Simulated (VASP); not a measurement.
# BeTe2 (Imma) in VASP: single point with PBE

Aim: the single point of BeTe2 with PBE.

Everything below comes from runs of VASP 6.6.1. Logs are shortened: lines on timing, memory, paths and dates and some standing lists are left out, and cuts for length are marked.

## 1. The cell of the first run

Symmetry: Imma, No. 74, orthorhombic system. The conventional cell has a = 6.210 Å, b = 7.403 Å, c = 7.504 Å, α = 90.00°, β = 90.00°, γ = 90.00°. Within 3.4 Å of Be (site symmetry mm2) lie 4 Te at 2.55 to 2.59 Å. Te (site symmetry m) has 2 Be at 2.55 to 2.59 Å and 2 Te at 3.11 Å within 3.4 Å.

The cell was generated, and may not be a known phase.

## 2. Single point, PBE

INCAR reads:

```
PREC = Accurate
ENCUT = 600
EDIFF = 1E-6
ISMEAR = 0
SIGMA = 0.2
LREAL = F
LASPH = T
NELM = 120
ALGO = Normal
ISIF = 2
LWAVE = F
LCHARG = F
GGA = PE
NBANDS = 23
GGA_COMPAT = F
```

KPOINTS reads:

```
Automatic mesh
0
Gamma
  4 4 4
```

POSCAR reads:

```
BeTe2
1.0
   -3.1051471966      3.7013475812      3.7518371731
    3.1051471966     -3.7013475812      3.7518371731
    3.1051471966      3.7013475812     -3.7518371731
Be Te
2 4
Direct
    0.7445768792      0.4945768792      0.2500000000
    0.2554231208      0.5054231208      0.7500000000
    0.2353026399      0.7371596173      0.4981430226
    0.7646973601      0.2628403827      0.5018569774
    0.7390165947      0.7371596173      0.0018569774
    0.2609834053      0.2628403827      0.9981430226
```

Potentials or basis: VASP PAW PBE potentials, release 64 (Be, Te).

Started as:

```sh
$ cat potpaw_PBE.64/Be/POTCAR potpaw_PBE.64/Te/POTCAR > POTCAR
$ mpirun -np 1 vasp_std > vasp.out
```

OUTCAR:

```text
PREC = Accurate
   ENCUT = 600
   EDIFF = 1E-6
   ISMEAR = 0
   LREAL = F
   LASPH = T
   NELM = 120
   ISIF = 2
   GGA = PE

 ion  position               nearest neighbor table
   1  0.745  0.495  0.250-   6 2.55   4 2.55   5 2.59   3 2.59
   2  0.255  0.505  0.750-   5 2.55   3 2.55   4 2.59   6 2.59
   3  0.235  0.737  0.498-   2 2.55   1 2.59   6 3.11   6 3.11   4 3.56   5 3.67
   4  0.765  0.263  0.502-   1 2.55   2 2.59   5 3.11   5 3.11   3 3.56   6 3.67
   5  0.739  0.737  0.002-   2 2.55   1 2.59   4 3.11   4 3.11   6 3.56   3 3.67
   6  0.261  0.263  0.998-   1 2.55   2 2.59   3 3.11   3 3.11   5 3.56   4 3.67

  LATTYP: Found a body centered orthorhombic cell.
 ALAT       =     6.2102943932
 B/A-ratio  =     1.1920039041
 C/A-ratio  =     1.2082638714

  Lattice vectors:

 A1 = (  -3.1051471966,   3.7013475812,   3.7518371731)
 A2 = (   3.1051471966,  -3.7013475812,   3.7518371731)
 A3 = (   3.1051471966,   3.7013475812,  -3.7518371731)

Analysis of symmetry for initial positions (statically):
=====================================================================
 Subroutine PRICEL returns:
 Original cell was already a primitive cell.

 Routine SETGRP: Setting up the symmetry group for a
 body centered orthorhombic supercell.

 Subroutine GETGRP returns: Found  8 space group operations
 (whereof  4 operations were pure point group operations)
 out of a pool of  8 trial point group operations.

The static configuration has the point symmetry C_2h.
 The point group associated with its full space group is D_2h.

Analysis of symmetry for dynamics (positions and initial velocities):
=====================================================================
 Subroutine PRICEL returns:
 Original cell was already a primitive cell.

 Routine SETGRP: Setting up the symmetry group for a
 body centered orthorhombic supercell.

 Subroutine GETGRP returns: Found  8 space group operations
 (whereof  4 operations were pure point group operations)
 out of a pool of  8 trial point group operations.

The dynamic configuration has the point symmetry C_2h.
 The point group associated with its full space group is D_2h.

 Subroutine INISYM returns: Found  8 space group operations
 (whereof  4 operations are pure point group operations),
 and found     1 'primitive' translations

----------------------------------------------------------------------------------------

                                     Primitive cell

  volume of cell :     172.4829

  direct lattice vectors                    reciprocal lattice vectors
    -3.105147197  3.701347581  3.751837173     0.000000000  0.135085935  0.133268044
     3.105147197 -3.701347581  3.751837173     0.161022962  0.000000000  0.133268044
     3.105147197  3.701347581 -3.751837173     0.161022962  0.135085935  0.000000000

  length of vectors
     6.117041377  6.117041377  6.117041377     0.189759272  0.209018578  0.210182312

  position of ions in fractional coordinates (direct lattice)
     0.744576879  0.494576879  0.250000000
     0.255423121  0.505423121  0.750000000
     0.235302640  0.737159617  0.498143023
     0.764697360  0.262840383  0.501856977
     0.739016595  0.737159617  0.001856977
     0.260983405  0.262840383  0.998143023

  ion indices of the primitive-cell ions
   primitive index   ion index
                 1           1
                 2           2
                 3           3
                 4           4
                 5           5
                 6           6

----------------------------------------------------------------------------------------

 KPOINTS: Automatic mesh

Automatic generation of k-mesh.
 Grid dimensions read from file:
 generate k-points for:    4    4    4

 Generating k-lattice:

  Cartesian coordinates                     Fractional coordinates (reciprocal lattice)
     0.000000000  0.033771484  0.033317011     0.250000000  0.000000000  0.000000000
     0.040255741  0.000000000  0.033317011     0.000000000  0.250000000  0.000000000
     0.040255741  0.033771484  0.000000000     0.000000000  0.000000000  0.250000000

  Length of vectors
     0.047439818  0.052254644  0.052545578

  Shift w.r.t. Gamma in fractional coordinates (k-lattice)
     0.000000000  0.000000000  0.000000000

 Subroutine IBZKPT returns following result:
 ===========================================

 Found     18 irreducible k-points:

 Following reciprocal coordinates:
            Coordinates               Weight
  0.000000  0.000000  0.000000      1.000000
  0.250000 -0.000000  0.000000      4.000000
  0.500000 -0.000000  0.000000      2.000000
  0.000000  0.250000  0.000000      4.000000
  0.250000  0.250000  0.000000      8.000000
  0.500000  0.250000  0.000000      8.000000
[... 10 lines left out ...]
 -0.250000 -0.250000  0.250000      2.000000
  0.500000  0.500000  0.500000      1.000000
   k-points           NKPTS =     18   k-points in BZ     NKDIM =     18   number of bands    NBANDS=     23
   number of dos      NEDOS =    301   number of ions     NIONS =      6
   total plane-waves  NPLWV = 125000
   dimension x,y,z NGX =    50 NGY =   50 NGZ =   50
   dimension x,y,z NGXF=   100 NGYF=  100 NGZF=  100
   ions per type =               2   4
   NGX,Y,Z   is equivalent  to a cutoff of  13.59, 13.59, 13.59 a.u.
   NGXF,Y,Z  is equivalent  to a cutoff of  27.18, 27.18, 27.18 a.u.
 SYSTEM =  unknown system
   PREC   = accura    normal or accurate (medium, high low for compatibility)
   ISTART =      0    job   : 0-new  1-cont  2-samecut
   ICHARG =      2    charge: 1-file 2-atom 10-const
   ISPIN  =      1    spin polarized calculation?
   LNONCOLLINEAR =      F non collinear calculations
   LSORBIT =      F    spin-orbit coupling
   LASPH  =      T    aspherical Exc in radial PAW
   ENCUT  =  600.0 eV  44.10 Ry    6.64 a.u.  12.22 12.22 12.22*2*pi/ulx,y,z
   NELM   =    120;   NELMIN=  2; NELMDL= -5     # of ELM steps
   EDIFF  = 0.1E-05   stopping-criterion for ELM
   LREAL  =      F    real-space projection
   EDIFFG = 0.1E-04   stopping-criterion for IOM
   NSW    =      0    number of steps for IOM
   IBRION =     -1    ionic relax: 0-MD 1-quasi-New 2-CG
   NFREE  =      0    steps in history (QN), initial steepest desc. (CG)
   ISIF   =      2    stress and relaxation
   ISYM   =      2    0-nonsym 1-usesym 2-fastsym
   POTIM  = 0.5000    time-step for ionic-motion
   TEBEG  =    0.0;   TEEND  =   0.0 temperature during run
   PSTRESS=    0.0 pullay stress
   NELECT =      28.0000    total number of electrons
   NUPDOWN=      -1.0000    fix difference up-down
   EMIN   =  10.00;   EMAX   =-10.00  energy-range for DOS
   EFERMI =   0.00;   METHOD = LEGACY
   ISMEAR =     0;   SIGMA  =   0.20  broadening in eV -4-tet -1-fermi 0-gaus
   EFERMI_NEDOS =   21; number of points for ismear=-14 and -15
   IALGO  =     38    algorithm
   IMIX   =      4    mixing-type and parameters
     AMIX     =   0.40;   BMIX     =  1.00
     AMIX_MAG =   1.60;   BMIX_MAG =  1.00
  volume/ion in A,a.u.               =      28.75       194.00
  Fermi-wavevector in a.u.,A,eV,Ry     =   0.893056  1.687632 10.851320  0.797550
  Thomas-Fermi vector in A             =   2.015085
   LORBIT       =      0    0 simple, 1 ext, 2 COOP (PROOUT), +10 PAW based schemes
   GGA     = PE    functional components
   LHFCALC =     F    Hartree Fock is set to
   AEXX    =    0.0000 exact exchange contribution
   IVDW    =     0    specifies the selected vdW correction
   LEPSILON=     F    determine dielectric tensor
   LRPA    =     F    only Hartree local field effects (RPA)
 non-spin polarized calculation
 Gauss-broadening in eV      SIGMA  =   0.20
  energy-cutoff  :      600.00
  volume of cell :      172.48
 maximum number of plane-waves:      5772
 NGX is ok and might be reduce to    50

 number of electron      27.9999999 magnetization

 Free energy of the ion-electron system (eV)
  ---------------------------------------------------
  ext. energy  EPLUGINS =         0.00000000
  ---------------------------------------------------
  free energy    TOTEN  =       -18.95703128 eV

  energy without entropy =      -18.89744389  energy(sigma->0) =      -18.92723758

 E-fermi :   4.9902     XC(G=0):  -8.6689

 val. band max:        4.9405420384   @ k =   0.5000   0.5000   0.0000
 cond. band min:       4.9921987493   @ k =   0.0000   0.0000   0.0000
 fundamental gap:      0.0516567108
 Fermi energy:         4.9902333478

 k-point     1 :       0.0000    0.0000    0.0000
  band No.  band energies     occupation
      1      -7.8928      2.00000
      2      -6.2181      2.00000
      3      -5.1258      2.00000
      4      -5.0224      2.00000
      5       0.1075      2.00000
      6       0.3364      2.00000
[... 15 lines left out ...]
     22      10.4140      0.00000
     23      10.5492      0.00000

 k-point     2 :       0.2500   -0.0000    0.0000
  band No.  band energies     occupation
      1      -7.7009      2.00000
      2      -6.5450      2.00000
      3      -5.1164      2.00000
      4      -5.0571      2.00000
      5       0.2222      2.00000
      6       0.2583      2.00000
[... 15 lines left out ...]
     22      10.5616      0.00000
     23      10.7508      0.00000

 k-point     3 :       0.5000   -0.0000    0.0000
  band No.  band energies     occupation
      1      -7.1942      2.00000
      2      -7.1703      2.00000
      3      -5.1168      2.00000
      4      -5.0924      2.00000
      5       0.1892      2.00000
      6       0.2047      2.00000
[... 15 lines left out ...]
     22      10.1755      0.00000
     23      10.5933      0.00000
[... 339 lines left out ...]
 k-point    17 :      -0.2500   -0.2500    0.2500
  band No.  band energies     occupation
      1      -7.5467      2.00000
      2      -6.7193      2.00000
      3      -5.4849      2.00000
      4      -4.6124      2.00000
      5      -0.6250      2.00000
      6      -0.1814      2.00000
[... 15 lines left out ...]
     22       9.8671      0.00000
     23      10.6154      0.00000

 k-point    18 :       0.5000    0.5000    0.5000
  band No.  band energies     occupation
      1      -7.0713      2.00000
      2      -7.0598      2.00000
      3      -5.9585      2.00000
      4      -4.1058      2.00000
      5      -1.0236      2.00000
      6      -0.5729      2.00000
[... 15 lines left out ...]
     22       9.1225      0.00000
     23       9.5895      0.00000

------------------------ aborting loop because EDIFF is reached ----------------------------------------

  FORCE on cell =-STRESS in cart. coord.  units (eV):
  Direction    XX          YY          ZZ          XY          YZ          ZX
  --------------------------------------------------------------------------------------
  -------------------------------------------------------------------------------------
  Total        0.8224080     -0.3442499      0.1127909      0.0000000      0.0000000      0.0000000
  in kB        7.6392701     -3.1977048      1.0477038      0.0000000      0.0000000      0.0000000
  external PRESSURE =       1.8297564 kB  Pullay stress =       0.0000000 kB

 VOLUME and BASIS-vectors are now :
 -----------------------------------------------------------------------------
  energy-cutoff  :      600.00
  volume of cell :      172.48
      direct lattice vectors                 reciprocal lattice vectors
    -3.105147197  3.701347581  3.751837173     0.000000000  0.135085935  0.133268044
     3.105147197 -3.701347581  3.751837173     0.161022962  0.000000000  0.133268044
     3.105147197  3.701347581 -3.751837173     0.161022962  0.135085935  0.000000000

 POSITION                                       TOTAL-FORCE (eV/Angst)
 -----------------------------------------------------------------------------------
      0.00000      1.85067      3.71114         0.000000     -0.000000      0.079882
      3.10515      1.85067      0.04069        -0.000000      0.000000     -0.079882
      3.10515     -0.01375      1.77957         0.000000      0.004964      0.036301
      0.00000      3.71509      1.97227         0.000000     -0.004964     -0.036301
      0.00000      0.01375      5.53141         0.000000     -0.004964      0.036301
      3.10515      3.68760     -1.77957        -0.000000      0.004964     -0.036301
 -----------------------------------------------------------------------------------
    total drift:                               -0.000000     -0.000000      0.000000

  FREE ENERGIE OF THE ION-ELECTRON SYSTEM (eV)
  ---------------------------------------------------
  free  energy   TOTEN  =       -18.9570312784 eV

  energy  without entropy=      -18.8974438857  energy(sigma->0) =      -18.92723758
```

It took 1.8 min on 1 thread of Intel Xeon 8481C, shared host; peak memory 0.36 GiB.

What came out:

* Free energy: -18.9570 eV
* Pressure: 0.2 GPa
* Largest force: 0.080 eV/Å
* Band gap on the k mesh: zero (bands 14 and 15 overlap by 1.82 eV)

Forces on the atoms (eV/Å):
```
Be   0.000  0.000  0.080
Be   0.000  0.000 -0.080
Te   0.000  0.005  0.036
Te   0.000 -0.005 -0.036
Te   0.000 -0.005  0.036
Te   0.000  0.005 -0.036
```

Caveat: spin-orbit coupling is left out, which moves the levels of the heavy elements.

The gap in the log of VASP goes by the Fermi energy; the results here count the filled bands.